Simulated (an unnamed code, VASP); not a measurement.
Two plane-wave programs on SnSe

The input POSCAR:

```
SnSe
1.0
    4.2853274191      0.0000000000      0.0000000000
    0.0000000000      4.2853274191      0.0000000000
    0.0000000000      0.0000000000     10.9906921300
Sn Se
2 2
Direct
    0.0000000000      0.5000000000      0.6277708900
    0.5000000000      0.0000000000      0.3722291100
    0.0000000000      0.5000000000      0.3839605100
    0.5000000000      0.0000000000      0.6160394900
```

The input INCAR.step1:

```
SYSTEM = SnSe
PREC     = Accurate       ! precision mode
ENCUT    = 520            ! plane-wave cutoff, eV
EDIFF    = 1E-5           ! SCF threshold, eV
ISMEAR   = -1             ! smearing method
SIGMA    = 0.05           ! smearing width, eV
LREAL    = .False.        ! projectors in reciprocal space
LASPH    = .True.         ! aspherical terms in the spheres
NELM     = 100            ! most SCF steps
ALGO     = Normal         ! electronic algorithm
ISIF     = 2              ! what is computed and relaxed
LWAVE    = .True.         ! write WAVECAR
GGA      = PE             ! functional
NBANDS   = 28             ! bands
KPAR     = 2
```

Contents of INCAR.step2:

```
SYSTEM = SnSe
PREC     = Accurate       ! precision mode
ENCUT    = 520            ! plane-wave cutoff, eV
EDIFF    = 1E-7           ! SCF threshold, eV
ISMEAR   = -1             ! smearing method
SIGMA    = 0.05           ! smearing width, eV
LREAL    = .False.        ! projectors in reciprocal space
LASPH    = .True.         ! aspherical terms in the spheres
NELM     = 100            ! most SCF steps
ALGO     = Normal         ! electronic algorithm
ISIF     = 2              ! what is computed and relaxed
LWAVE    = .False.        ! write WAVECAR
LCHARG   = .True.         ! write CHGCAR
METAGGA  = R2SCAN         ! meta-GGA
LHFCALC  = .True.         ! exact exchange
AEXX     = 0.5            ! exact-exchange fraction
LMIXTAU  = .True.       
PRECFOCK = Normal       
LVHAR    = .True.       
ISTART   = 1            
NBANDS   = 28             ! bands
KPAR     = 2
```

The input KPOINTS:

```
Automatic mesh
0
Gamma
  4 4 2
  0 0 0
```

The input input.yaml:

```yaml
crystal:
  lattice:
    - [4.2853274191, 0.0, 0.0]
    - [0.0, 4.2853274191, 0.0]
    - [0.0, 0.0, 10.99069213]
  atoms:
    - { symbol: Sn, position: [0.0, 0.5, 0.62777089] }
    - { symbol: Sn, position: [0.5, 0.0, 0.37222911] }
    - { symbol: Se, position: [0.0, 0.5, 0.38396051] }
    - { symbol: Se, position: [0.5, 0.0, 0.61603949] }
hamiltonian:
  xc: { exchange: r2scan, correlation: r2scan, exx: { coeff: 0.5 } }
  pseudopotentials: { kind: paw }
kpoints:
  mp_grid: { grid: [4, 4, 2] }
scf:
  occupations: { method: fermi_dirac, width: 0.05 }
output:
  forces: true
  stress: true
  eigenvalues: true
```

Alike in both runs: task single point; functional r2SCAN-based global hybrid with a share of 0.5 of exact exchange; k mesh 4 × 4 × 2; occupations fermi-dirac, width 0.05 eV; no spin polarisation.

|  | VASP | unnamed code |
| --- | --- | --- |
| version | VASP 6.6.1 | unnamed code |
| potentials or method | VASP PAW PBE potentials, release 64 (Sn_d, Se) | unnamed-code PAW |
| plane-wave cutoff (eV) | 520 | 500 |
| valence electrons in the cell | 40 | 60 |

```csv
,VASP,unnamed code,unnamed code less VASP
gap on the k mesh at the Fermi level (eV),4.05,3.97,-0.082
least direct gap on the mesh (eV),4.05,3.97,-0.082
rms of the force components (eV/Å),0.212,0.210,-0.0014
```

VASP's potentials were made for PBE, not for r2SCAN-based global hybrid. Atom by atom the forces differ by 0.003 eV/Å (rms over components). With one functional, cell and mesh, what is left measures potentials, basis and numerics. VASP's potentials hold 40 valence electrons a cell and the unnamed code's 60, so a difference there can come from the potentials and not from the codes.

Run times:

|  | VASP | unnamed code |
| --- | --- | --- |
| wall time | not given | 118 s |
| run on | 2 cores (one MPI rank each) | 2 threads |
| processor | Intel Xeon Platinum 8488C (Sapphire Rapids) | Arm Neoverse V1 |
| launch command | `mpirun -np 2 vasp_std > vasp.out` | `dft run input.yaml --threads 2 --pin off --max-ram 5632MiB --backend cpu --events-out ev --progress --plain --runs-dir out` |

Each run was timed once on a shared host, so it is rough. A time includes anything else that the run computed. The unnamed code was a development build. These times show the scale of the cost.
